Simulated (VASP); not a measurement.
Input of a VASP 6.6.1 run:

The input POSCAR:

```
CsTi
1.0
    0.0000000000      3.1543832100      3.1543832100
    3.1543832100      0.0000000000      3.1543832100
    3.1543832100      3.1543832100      0.0000000000
Cs Ti
1 1
Direct
    0.5000000000      0.5000000000      0.5000000000
    0.0000000000      0.0000000000      0.0000000000
```

Contents of INCAR.step1:

```
  PREC = Accurate
  ENCUT = 550
  ISMEAR = -1
  SIGMA = 0.05
  LREAL = False
  LASPH = True
  NELM = 120
  NBANDS = 18
  GGA = PE
  ALGO = Normal
  EDIFF = 1E-5
  LWAVE = True
  LCHARG = False
  GGA_COMPAT = False
```

File INCAR.step2:

```
  PREC = Accurate
  ENCUT = 550
  EDIFF = 1E-6
  ISMEAR = -1
  SIGMA = 0.05
  LREAL = False
  LASPH = True
  NELM = 120
  ALGO = Normal
  ISIF = 2
  LWAVE = False
  LCHARG = False
  METAGGA = R2SCAN
  LMIXTAU = True
  NBANDS = 18
  ISTART = 1
  GGA_COMPAT = False
```

The input KPOINTS:

```
regular mesh
0
Gamma
  6 6 6
```

Potentials or basis: VASP PAW PBE potentials, release 64 (Cs_sv, Ti_sv).

Command:

```sh
$ cat potpaw_PBE.64/Cs_sv/POTCAR potpaw_PBE.64/Ti_sv/POTCAR > POTCAR
$ cp INCAR.step1 INCAR
$ mpirun -np 1 vasp_std > vasp.out
$ cp INCAR.step2 INCAR
$ mpirun -np 1 vasp_std > vasp.out
```

**Question.** What does it give for the pressure?

**Answer.** 3.2 GPa.

**Question.** Estimate the band gap on the k mesh.

**Answer.** Zero (an odd number of electrons rules out a gap without spin polarisation).

Caveat: the cell stands under pressure; the PAW data sets were made with another functional, which shifts forces and pressure a little; spin-orbit coupling is left out, which moves the levels of the heavy elements.

Timing: the r2SCAN single point behind this (2 atoms in its input) needed 4.7 min (wall time) on one MPI rank of Intel Xeon (Emerald Rapids). The host was shared with other jobs, which can slow a run.
